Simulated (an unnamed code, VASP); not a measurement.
# One calculation of Si2W, two programs

```xyz
3
Lattice="-1.5705 1.5705 3.9977 1.5705 -1.5705 3.9977 1.5705 1.5705 -3.9977" Properties=species:S:1:pos:R:3 pbc="T T T"
Si    0.0000    0.0000    2.4186
Si    0.0000    0.0000    5.5768
W     0.0000    0.0000    0.0000
```

Alike in both runs: task single point; functional LDA; k mesh 18 × 18 × 18; occupations gaussian, width 0.15 eV; no spin polarisation.

|  | VASP | unnamed code |
| --- | --- | --- |
| version | VASP 6.6.1 | unnamed code |
| potentials or method | VASP PAW LDA potentials, release 64 (Si, W_sv) | scalar-relativistic, plane waves, PAW |
| plane-wave cutoff (eV) | 520 | 420 |
| valence electrons in the cell | 22 | 22 |

The unnamed code gave:

```
gap on the k mesh at the Fermi level (eV)                     : none
pressure (GPa)                                                : 5.0
traceless stress, the component that is largest in VASP (GPa) : -4.57
rms of the force components (eV/Å)                            : 1.925
```

Problem. Estimate VASP's values.

Solution. gap on the k mesh at the Fermi level (eV): none; pressure (GPa): 5.7; traceless stress, the component that is largest in VASP (GPa): -4.30; rms of the force components (eV/Å): 1.927.

The unnamed code warns that its potentials were made for another functional, while VASP's fit it. LDA's correlation is that of Perdew and Zunger in VASP and of Perdew and Wang (1992) in the unnamed code. Atom by atom the forces differ by 0.002 eV/Å (rms over components). A gap of «none» marks a metal or a gap that the smearing closes.

Spin-orbit coupling is off throughout.

How long it took:

- unnamed code: 13 s of wall time on 2 threads of an Arm Neoverse N1, started by `dft run input.yaml --threads 2 --pin off --max-ram 4096MiB --backend cpu --events-out ev --progress --plain --runs-dir out`.

Each time is that of a single run on a host shared with other jobs, which can slow it. A run may also have computed things that aren't shown. The unnamed code was a development build.
